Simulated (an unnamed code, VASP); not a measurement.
## InSe in VASP and in the unnamed code

```
CELL_PARAMETERS angstrom
4.00585 0.00000 0.00000
-2.00293 3.46917 0.00000
0.00000 0.00000 45.83756
ATOMIC_POSITIONS crystal
Se 0.66667 0.33333 0.16362
Se 0.66667 0.33333 0.28000
Se 0.33333 0.66667 0.34908
Se 0.33333 0.66667 0.46546
Se 0.66667 0.33333 0.53454
Se 0.66667 0.33333 0.65092
Se 0.33333 0.66667 0.72000
Se 0.33333 0.66667 0.83638
In 0.33333 0.66667 0.19152
In 0.33333 0.66667 0.25210
In 0.66667 0.33333 0.37698
In 0.66667 0.33333 0.43756
In 0.33333 0.66667 0.56244
In 0.33333 0.66667 0.62302
In 0.66667 0.33333 0.74790
In 0.66667 0.33333 0.80848
```

Alike in both runs: task single point; functional PBEsol; k mesh 9 × 9 × 1; occupations gaussian, width 0.05 eV; no spin polarisation.

|  | VASP | unnamed code |
| --- | --- | --- |
| version | VASP 6.6.1 | unnamed code |
| potentials or method | VASP PAW PBE potentials, release 64 (Se, In_d) | scalar-relativistic, plane waves, PAW |
| plane-wave cutoff (eV) | 520 | 420 |
| valence electrons in the cell | 152 | 232 |

VASP gave:

* gap on the k mesh at the Fermi level (eV): 0.76
* least direct gap on the mesh (eV): 0.78
* rms of the force components (eV/Å): 0.016

Q: Which values does the unnamed code return?

A: gap on the k mesh at the Fermi level (eV): 0.77; least direct gap on the mesh (eV): 0.79; rms of the force components (eV/Å): 0.003.

VASP's potentials were made for PBE, not for PBEsol. The functional is the same, so the differences come from potentials, cutoffs and numerics. VASP's potentials hold 152 valence electrons a cell and the unnamed code's 232, so a difference there can come from the potentials and not from the codes. The unnamed code's warnings: xc potential rough in thin density.

Time and hardware:

|  | VASP | unnamed code |
| --- | --- | --- |
| wall time | not given | 123 s |
| run on | 1 core | 2 threads |
| processor | Intel Xeon Platinum 8488C (Sapphire Rapids) | AMD EPYC 7R43 (Zen 3) |
| launch command | `mpirun -np 1 vasp_std > vasp.out` | `dft run input.yaml --threads 2 --pin off --max-ram 5120MiB --backend cpu --events-out ev --progress --plain --runs-dir out` |

Each run was timed once on a host shared with other jobs, which can slow it. A run may also have computed things that aren't shown. The unnamed code was a development build. These times show the scale of the cost.
